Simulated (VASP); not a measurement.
Write the native input for VASP 6.6.1 that does the following.

```
Task                   : single point
Functional             : PBE
Potentials or basis    : VASP PAW PBE potentials, release 64 (Na_pv, Al, O)
Cutoff                 : 600 eV
k mesh                 : 3 × 3 × 3
Occupations            : gaussian, width 0.2 eV
Spin                   : no spin polarisation
Dipole correction      : no
Further INCAR settings : ALGO = Normal; EDIFF = 1e-06; NBANDS = 43
```

The structure of NaAl2O3 lies in POSCAR:

```
NaAl2O3
1.0
    4.9899122443     -2.9075953237      0.0000000000
    4.9899122443      2.9075953237      0.0000000000
    0.0000000000      0.0000000000      5.2405989845
Na Al O
2 4 6
Direct
    0.8378211942      0.1621788058      0.9878901934
    0.1621788058      0.8378211942      0.4878901934
    0.1706594976      0.4858110309      0.0014359740
    0.4858110309      0.1706594976      0.5014359740
    0.5141889691      0.8293405024      0.0014359740
    0.8293405024      0.5141889691      0.5014359740
    0.8393805494      0.5827115757      0.8513757016
    0.4172884243      0.1606194506      0.8513757016
    0.2657735249      0.7342264751      0.9648864555
    0.5827115757      0.8393805494      0.3513757016
    0.1606194506      0.4172884243      0.3513757016
    0.7342264751      0.2657735249      0.4648864555
```

The input as run:

INCAR

```
SYSTEM = NaAl2O3
PREC = Accurate
ENCUT = 600
EDIFF = 1E-6
ISMEAR = 0
SIGMA = 0.2
LREAL = .False.
LASPH = .True.
NELM = 120
ALGO = Normal
ISIF = 2
LWAVE = .False.
LCHARG = .False.
GGA = PE
NBANDS = 43
GGA_COMPAT = .False.
```

KPOINTS

```
regular mesh
0
Gamma
  3 3 3
  0 0 0
```

Potentials or basis: VASP PAW PBE potentials, release 64 (Na_pv, Al, O).

Command:

```sh
$ cat potpaw_PBE.64/Na_pv/POTCAR potpaw_PBE.64/Al/POTCAR potpaw_PBE.64/O/POTCAR > POTCAR
$ mpirun -np 1 vasp_std > vasp.out
```

Results of the run:

```
Pressure               : 0.0 GPa
Largest force          : 0.049 eV/Å
Band gap on the k mesh : zero (bands 31 and 32 overlap by 0.01 eV)
```

Caveat: the k points lie up to 0.42 Å⁻¹ apart.

Run time: 81 s on 1 thread of Intel Xeon 8481C, on a shared host, peak memory 0.31 GiB.
